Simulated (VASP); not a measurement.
# Ge in VASP: single point with LDA

Aim: the single point of Ge with LDA.

All numbers are computed with VASP 6.6.1; they aren't measurements. Logs are shortened: lines on timing, memory, paths and dates and some standing lists are left out, and cuts for length are marked.

### Step 1. The cell of the first run

The cell holds a slab with vacuum, 2 atoms: a = 4.073 Å, b = 4.073 Å, c = 28.000 Å, α = 90.00°, β = 90.00°, γ = 120.00°.

### Step 2. Single point, LDA

The input, INCAR:

```
SYSTEM = Ge
ALGO = Normal ; DIPOL = 0.5 0.5 0.500
EDIFF = 1E-6 ; ENCUT = 410
GGA = CA ; GGA_COMPAT = .FALSE.
IDIPOL = 3 ; ISIF = 2
ISMEAR = 0 ; LASPH = .TRUE.
LCHARG = .FALSE. ; LDIPOL = .TRUE.
LREAL = .FALSE. ; LWAVE = .FALSE.
NBANDS = 21 ; NELM = 120
NELMDL = -8 ; PREC = Accurate
SIGMA = 0.1
```

The input, KPOINTS:

```
k-points
0
G
  6 6 1
  0 0 0
```

The input, POSCAR:

```
Ge
1.0
    4.0729350596      0.0000000000      0.0000000000
   -2.0364675298      3.5272652296      0.0000000000
    0.0000000000      0.0000000000     28.0000000000
Ge
2
Direct
    0.3333333333      0.6666666667      0.5085714286
    0.6666666667      0.3333333333      0.4914285714
```

Potentials or basis: VASP PAW LDA potentials, release 64 (Ge_d).

The run is started by

```
> cat potpaw_LDA.64/Ge_d/POTCAR > POTCAR
> mpirun -np 1 vasp_std > vasp.out
```

OUTCAR:

```text
SYSTEM = Ge
   EDIFF = 1E-6
   ENCUT = 410
   GGA = CA
   ISIF = 2
   ISMEAR = 0
   LASPH = .TRUE.
   LREAL = .FALSE.
   NELM = 120
   NELMDL = -8
   PREC = Accurate

 ion  position               nearest neighbor table
   1  0.333  0.667  0.509-   2 2.40   2 2.40   2 2.40
   2  0.667  0.333  0.491-   1 2.40   1 2.40   1 2.40

  LATTYP: Found a hexagonal cell.
 ALAT       =     4.0729350596
 C/A-ratio  =     6.8746492616

  Lattice vectors:

 A1 = (   4.0729350596,   0.0000000000,   0.0000000000)
 A2 = (  -2.0364675298,   3.5272652296,   0.0000000000)
 A3 = (   0.0000000000,   0.0000000000,  28.0000000000)

Analysis of symmetry for initial positions (statically):
=====================================================================
 Subroutine PRICEL returns:
 Original cell was already a primitive cell.

 Routine SETGRP: Setting up the symmetry group for a
 hexagonal supercell.

 Subroutine GETGRP returns: Found 12 space group operations
 (whereof 12 operations were pure point group operations)
 out of a pool of 24 trial point group operations.

The static configuration has the point symmetry D_3d.

Analysis of symmetry for dynamics (positions and initial velocities):
=====================================================================
 Subroutine PRICEL returns:
 Original cell was already a primitive cell.

 Routine SETGRP: Setting up the symmetry group for a
 hexagonal supercell.

 Subroutine GETGRP returns: Found 12 space group operations
 (whereof 12 operations were pure point group operations)
 out of a pool of 24 trial point group operations.

The dynamic configuration has the point symmetry D_3d.

 Subroutine INISYM returns: Found 12 space group operations
 (whereof 12 operations are pure point group operations),
 and found     1 'primitive' translations

----------------------------------------------------------------------------------------

                                     Primitive cell

  volume of cell :     402.2570

  direct lattice vectors                    reciprocal lattice vectors
     4.072935060  0.000000000  0.000000000     0.245523188  0.141752879  0.000000000
    -2.036467530  3.527265230  0.000000000     0.000000000  0.283505757  0.000000000
     0.000000000  0.000000000 28.000000000     0.000000000  0.000000000  0.035714286

  length of vectors
     4.072935060  4.072935060 28.000000000     0.283505757  0.283505757  0.035714286
[... 63 lines left out ...]
   EDIFF  = 0.1E-05   stopping-criterion for ELM
   LREAL  =      F    real-space projection
   EDIFFG = 0.1E-04   stopping-criterion for IOM
   NSW    =      0    number of steps for IOM
   IBRION =     -1    ionic relax: 0-MD 1-quasi-New 2-CG
   NFREE  =      0    steps in history (QN), initial steepest desc. (CG)
   ISIF   =      2    stress and relaxation
   ISYM   =      2    0-nonsym 1-usesym 2-fastsym
   POTIM  = 0.5000    time-step for ionic-motion
   TEBEG  =    0.0;   TEEND  =   0.0 temperature during run
   PSTRESS=    0.0 pullay stress
   NELECT =      28.0000    total number of electrons
   NUPDOWN=      -1.0000    fix difference up-down
   EMIN   =  10.00;   EMAX   =-10.00  energy-range for DOS
   EFERMI =   0.00;   METHOD = LEGACY
   ISMEAR =     0;   SIGMA  =   0.10  broadening in eV -4-tet -1-fermi 0-gaus
   EFERMI_NEDOS =   21; number of points for ismear=-14 and -15
   IALGO  =     38    algorithm
   IMIX   =      4    mixing-type and parameters
     AMIX     =   0.40;   BMIX     =  1.00
     AMIX_MAG =   1.60;   BMIX_MAG =  1.00
  volume/ion in A,a.u.               =     201.13      1357.28
  Fermi-wavevector in a.u.,A,eV,Ry     =   0.673431  1.272600  6.170365  0.453509
  Thomas-Fermi vector in A             =   1.749848
   LORBIT       =      0    0 simple, 1 ext, 2 COOP (PROOUT), +10 PAW based schemes
   GGA     = CA    functional components
   LHFCALC =     F    Hartree Fock is set to
   AEXX    =    0.0000 exact exchange contribution
   IVDW    =     0    specifies the selected vdW correction
   LEPSILON=     F    determine dielectric tensor
   LRPA    =     F    only Hartree local field effects (RPA)
 non-spin polarized calculation
 Gauss-broadening in eV      SIGMA  =   0.10
  energy-cutoff  :      410.00
  volume of cell :      402.26
 maximum number of plane-waves:      7629
 NGX is ok and might be reduce to    28

 number of electron      28.0000026 magnetization

 dipolmoment           0.000000      0.000000      0.000000 electrons x Angstroem

 Free energy of the ion-electron system (eV)
  ---------------------------------------------------
  ext. energy  EPLUGINS =         0.00000000
  ---------------------------------------------------
  free energy    TOTEN  =        -9.06675976 eV

  energy without entropy =       -9.06176638  energy(sigma->0) =       -9.06426307

 E-fermi :  -3.6380     XC(G=0):  -1.6750

 val. band max:       -4.0669440168   @ k =   0.0000   0.0000   0.0000
 cond. band min:      -3.5903248545   @ k =   0.3333   0.3333   0.0000
 fundamental gap:      0.4766191622
 Fermi energy:        -3.6380184808

 k-point     1 :       0.0000    0.0000    0.0000
  band No.  band energies     occupation
      1     -28.5178      2.00000
      2     -28.5178      2.00000
      3     -28.5071      2.00000
      4     -28.4822      2.00000
      5     -28.4822      2.00000
      6     -28.3566      2.00000
[... 157 lines left out ...]
     20       3.2620      0.00000
     21       3.2620      0.00000

------------------------ aborting loop because EDIFF is reached ----------------------------------------

 vacuum level on the upper side and lower side of the slab       (xc-potential included)        -0.006        -0.006

  FORCE on cell =-STRESS in cart. coord.  units (eV):
  Direction    XX          YY          ZZ          XY          YZ          ZX
  --------------------------------------------------------------------------------------
  -------------------------------------------------------------------------------------
  Total       -1.1754906     -1.1754906     -0.0369976     -0.0000000      0.0000000      0.0000000
  in kB       -4.6819428     -4.6819428     -0.1473602     -0.0000000      0.0000000      0.0000000
  external PRESSURE =      -3.1704152 kB  Pullay stress =       0.0000000 kB

 VOLUME and BASIS-vectors are now :
 -----------------------------------------------------------------------------
  energy-cutoff  :      410.00
  volume of cell :      402.26
      direct lattice vectors                 reciprocal lattice vectors
     4.072935060  0.000000000  0.000000000     0.245523188  0.141752879  0.000000000
    -2.036467530  3.527265230  0.000000000     0.000000000  0.283505757  0.000000000
     0.000000000  0.000000000 28.000000000     0.000000000  0.000000000  0.035714286

 POSITION                                       TOTAL-FORCE (eV/Angst)
 -----------------------------------------------------------------------------------
     -0.00000      2.35151     14.24000        -0.000000      0.000000      0.165853
      2.03647      1.17576     13.76000         0.000000     -0.000000     -0.165853
 -----------------------------------------------------------------------------------
    total drift:                                0.000000      0.000000      0.000000

  FREE ENERGIE OF THE ION-ELECTRON SYSTEM (eV)
  ---------------------------------------------------
  free  energy   TOTEN  =        -9.0667597596 eV

  energy  without entropy=       -9.0617663825  energy(sigma->0) =       -9.06426307

 vacuum level on the upper side and lower side of the slab         1.050         1.050
```

OSZICAR:

```text
N       E                     dE             d eps       ncg     rms          rms(c)
DAV:   1     0.147449190866E+03    0.14745E+03   -0.12903E+04   350   0.111E+03
DAV:   2     0.673114624260E+01   -0.14072E+03   -0.13761E+03   421   0.241E+02
DAV:   3    -0.850394696965E+01   -0.15235E+02   -0.15160E+02   365   0.102E+02
[... 16 lines left out ...]
DAV:  20    -0.906674008814E+01   -0.54707E-05   -0.69481E-08   278   0.208E-03    0.444E-04
DAV:  21    -0.906675610500E+01   -0.16017E-04   -0.78899E-07   253   0.197E-03    0.243E-04
DAV:  22    -0.906675782239E+01   -0.17174E-05   -0.22095E-08   281   0.124E-03    0.117E-04
DAV:  23    -0.906675962752E+01   -0.18051E-05   -0.29815E-08   237   0.760E-04    0.916E-05
DAV:  24    -0.906675975961E+01   -0.13209E-06   -0.21792E-09   256   0.656E-04
   1 F= -.90667598E+01 E0= -.90642631E+01  d E =-.499338E-02
```

Wall time 71 s (1 thread of Intel Xeon 8481C, shared host); peak memory 0.28 GiB.

What came out:

```
Free energy            : -9.0668 eV
Largest force          : 0.166 eV/Å
Band gap on the k mesh : zero (bands 14 and 15 overlap by 0.48 eV)
```

Forces on the atoms (eV/Å):
```
Ge   0.000  0.000  0.166
Ge   0.000  0.000 -0.166
```

The gap in the log of VASP goes by the Fermi energy; the results here count the filled bands.